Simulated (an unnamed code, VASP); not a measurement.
**Two plane-wave programs on Al3Bi2O**

```
Al Bi O
1.0
    10.27988    0.00000    0.00000
     0.00000    1.62253    4.29568
     0.00000   -1.62253    4.29568
Al Bi O
3 2 1
Direct
  0.65331 0.81117 0.81117
  0.34669 0.81117 0.81117
  0.50000 0.05054 0.05054
  0.81804 0.10921 0.10921
  0.18196 0.10921 0.10921
  0.50000 0.66357 0.66357
```

Alike in both runs: functional PBE; k mesh 4 × 8 × 8; occupations gaussian, width 0.1 eV; no spin polarisation.

The unnamed code relaxed the structure, and its values are those at the end. VASP's run is a single point on that final structure, the one shown.

```csv
,VASP,unnamed code
version,VASP 6.6.1,unnamed code
potentials or method,"VASP PAW PBE potentials, release 64 (Al, Bi_d, O)","scalar-relativistic, plane waves, PAW"
plane-wave cutoff (eV),520,420
valence electrons in the cell,45,45
```

The unnamed code gave:

```
gap on the k mesh at the Fermi level (eV) : none
pressure (GPa)                            : 0.0
```

Question: What did VASP give for the same quantities?

Answer: gap on the k mesh at the Fermi level (eV): none; pressure (GPa): -0.1.

A gap of «none» marks a metal or a gap that the smearing closes.

Neither program's run includes spin-orbit coupling.

Cost of the runs:

- unnamed code: 39 s of wall time on 3 threads of an Arm Neoverse V1, started by `dft run input.yaml --threads 3 --pin off --max-ram 7680MiB --backend cpu --events-out ev --progress --plain --runs-dir out`.

Each run was timed once on a shared host, so it is rough. The unnamed code's time covers its whole relaxation, of 4 steps. The unnamed code was a development build. These times show the scale of the cost.
